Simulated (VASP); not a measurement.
Here is a VASP 6.6.1 calculation.

The input INCAR:

```
PREC     = Accurate       # precision mode
ENCUT    = 520            # plane-wave cutoff, eV
EDIFF    = 1E-6           # SCF threshold, eV
ISMEAR   = 0              # smearing method
SIGMA    = 0.15           # smearing width, eV
LREAL    = False          # projectors in reciprocal space
LASPH    = True           # aspherical terms in the spheres
NELM     = 100            # most SCF steps
ALGO     = Fast           # electronic algorithm
ISIF     = 2              # what is computed and relaxed
LWAVE    = False          # write WAVECAR
LCHARG   = True           # write CHGCAR
GGA      = PE             # functional
LELF     = True           # ELF
LVHAR    = True         
NBANDS   = 10             # bands
```

Contents of KPOINTS:

```
Automatic mesh
0
Gamma
  12 12 12
```

File POSCAR:

```
Rb
1.0
   -2.8060000000      2.8235375000      2.8235375000
    2.8060000000     -2.7884625000      2.7884625000
    2.8060000000      2.7884625000     -2.7884625000
Rb
1
Direct
    0.0000000000      0.0000000000      0.0000000000
```

Potentials or basis: VASP PAW PBE potentials, release 64 (Rb_sv).

Run with:

```console
$ cat potpaw_PBE.64/Rb_sv/POTCAR > POTCAR
$ mpirun -np 1 vasp_std > vasp.out
```

**Question.** Predict the pressure.

**Answer.** 0.1 GPa.

**Question.** What does it give for the band gap on the k mesh?

**Answer.** Zero (an odd number of electrons rules out a gap without spin polarisation).

Caveat: the cell differs from its parent crystal (strain +0.0125 x Voigt [0, 0, 0, 1, 0, 0]).

The PBE single point behind this took 1.8 min of wall time on one MPI rank of AMD EPYC 9R45 (Zen 5). The host was shared with other jobs, which can slow a run.
